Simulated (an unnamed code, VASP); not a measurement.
## One calculation of SnSe5, two programs

INCAR

```
SYSTEM = SnSe5
PREC = Accurate
ENCUT = 600
EDIFF = 1E-7
ISMEAR = 0
SIGMA = 0.1
LREAL = .False.
LASPH = .True.
NELM = 60
ALGO = Fast
ISIF = 3
LWAVE = .False.
LCHARG = .False.
GGA = PE
IBRION = 2
NSW = 100
EDIFFG = -0.01
```

Contents of KPOINTS:

```
Automatic mesh
0
Gamma
  6 6 10
  0 0 0
```

The input POSCAR:

```
SnSe5
1.0
    6.5932117961      0.0000000000      0.0000000000
   -3.2966058981      5.7098889080      0.0000000000
    0.0000000000      0.0000000000      3.8423131853
Sn Se
1 5
Direct
    0.0000000000      0.0000000000      0.0000000000
    0.6558230446      0.0000000000      0.5000000000
    0.6666666667      0.3333333333      0.0000000000
    0.3441769554      0.3441769554      0.5000000000
    0.0000000000      0.6558230446      0.5000000000
    0.3333333333      0.6666666667      0.0000000000
```

Input for the unnamed code:

```yaml
crystal:
  lattice:
    - [6.5932073338, 0.0, 0.0]
    - [-3.2966036669, 5.7098850435, 0.0]
    - [0.0, 0.0, 3.8423170699]
  atoms:
    - { symbol: Sn, position: [0.0, 0.0, 0.0] }
    - { symbol: Se, position: [0.655822841, 0.0, 0.5] }
    - { symbol: Se, position: [0.6666666667, 0.3333333333, 0.0] }
    - { symbol: Se, position: [0.344177159, 0.344177159, 0.5] }
    - { symbol: Se, position: [0.0, 0.655822841, 0.5] }
    - { symbol: Se, position: [0.3333333333, 0.6666666667, 0.0] }
basis:
  ecutwfc: 420
kpoints:
  mp_grid: { grid: [6, 6, 10] }
hamiltonian:
  xc: pbe
scf:
  occupations: { method: gaussian, width: 0.1 }
output:
  forces: true
  stress: true
  eigenvalues: true
relax:
  adjacent_minimum: "off"
  f_tol: 0.01
  max_steps: 80
  cell: { stress_tol: 0.05 }
```

Change from the starting cell: species swapped into the MgPt5 type (P-62m, No. 189).

Alike in both runs: task relaxation of cell and atoms; functional PBE; k mesh 6 × 6 × 10; occupations gaussian, width 0.1 eV; no spin polarisation.

```csv
,VASP,unnamed code
version,VASP 6.6.1,unnamed code
potentials or method,"VASP PAW PBE potentials, release 64 (Sn_d, Se)","scalar-relativistic, plane waves, PAW"
plane-wave cutoff (eV),600,420
valence electrons in the cell,44,94
```

The unnamed code gave:

```
gap on the k mesh at the Fermi level, each at its own relaxed structure (eV)  : none
relaxed volume (Å³/atom)                                                      : 23.67
relaxed length of the cell vector where the two differ most in proportion (Å) : 3.914
```

Problem. Which values does VASP return?

Solution. gap on the k mesh at the Fermi level, each at its own relaxed structure (eV): none; relaxed volume (Å³/atom): 23.66; relaxed length of the cell vector where the two differ most in proportion (Å): 3.920.

A gap of «none» marks a metal or a gap that the smearing closes. VASP's potentials hold 44 valence electrons a cell and the unnamed code's 94, so a difference there can come from the potentials and not from the codes.

Run times:

|  | unnamed code | VASP |
| --- | --- | --- |
| wall time | 181 s | not given |
| run on | 1 thread | 1 core |
| processor | Arm Neoverse V1 | virtual AMD Turin |
| launch command | `dft run input.yaml --threads 1 --pin off --max-ram 2560MiB --backend cpu --events-out ev --progress --plain --runs-dir out` | `mpirun -np 1 vasp_std > vasp.out` |

Each run was timed once on a shared host, so it is rough. The unnamed code's time covers its whole relaxation, of 5 steps. The unnamed code was a development build.
